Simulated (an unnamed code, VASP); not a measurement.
NbC in VASP and in the unnamed code

The input INCAR:

```
PREC = Accurate
ENCUT = 600
EDIFF = 1E-6
ISMEAR = -1
SIGMA = 0.025
LREAL = F
LASPH = T
NELM = 200
ALGO = Normal
ISIF = 2
LWAVE = F
LCHARG = F
MAGMOM = 0 0 0 0 0 0
LORBIT = 11
LSORBIT = T
GGA_COMPAT = F
LORBMOM = T
LMAXMIX = 4
GGA = PE
NBANDS = 29
```

KPOINTS

```
Automatic mesh
0
Gamma
  14 14 14
```

The input POSCAR:

```
NbC
1.0
    0.0000000000      2.2424845985      2.2424845985
    2.2424845985      0.0000000000      2.2424845985
    2.2424845985      2.2424845985      0.0000000000
Nb C
1 1
Direct
    0.0000000000      0.0000000000      0.0000000000
    0.5000000000      0.5000000000      0.5000000000
```

Input for the unnamed code:

```yaml
crystal:
  lattice:
    - [0.0, 2.2424845985, 2.2424845985]
    - [2.2424845985, 0.0, 2.2424845985]
    - [2.2424845985, 2.2424845985, 0.0]
  atoms:
    - { symbol: Nb, position: [0.0, 0.0, 0.0] }
    - { symbol: C, position: [0.5, 0.5, 0.5] }
basis:
  ecutwfc: 420
  ecutrho_ratio: 4
kpoints:
  mp_grid: { grid: [14, 14, 14] }
hamiltonian:
  xc: pbe
scf:
  occupations: { method: fermi_dirac, width: 0.025 }
output:
  forces: true
  stress: true
  write_density: true
  write_potential: true
  elf: true
  volumetric_format: npy
magnetization:
  noncollinear: true
  spin_orbit: true
```

Alike in both runs: task single point; functional PBE; k mesh 14 × 14 × 14; occupations fermi-dirac, width 0.025 eV; non-collinear spin, spin-orbit coupling.

|  | VASP | unnamed code |
| --- | --- | --- |
| version | VASP 6.6.1 | unnamed code |
| potentials or method | VASP PAW PBE potentials, release 64 (Nb_sv, C) | plane waves, PAW |
| plane-wave cutoff (eV) | 600 | 420 |
| valence electrons in the cell | 17 | 17 |

```tsv
	VASP	unnamed code	unnamed code less VASP
pressure (GPa)	-0.5	0.0	+0.55
```

Run times:

|  | VASP | unnamed code |
| --- | --- | --- |
| wall time | not given | 4.7 s |
| run on | 1 core | 4 threads |
| processor | virtual AMD Turin | Arm Neoverse V1 |
| launch command | `mpirun -np 1 vasp_ncl > vasp.out` | `dft run input.yaml --threads 4 --pin off --max-ram 7168MiB --backend cpu --events-out ev --progress --plain --runs-dir out` |

Each run was timed once on a shared host, so it is rough. A run may also have computed things that aren't shown. The unnamed code was a development build. These times show the scale of the cost.
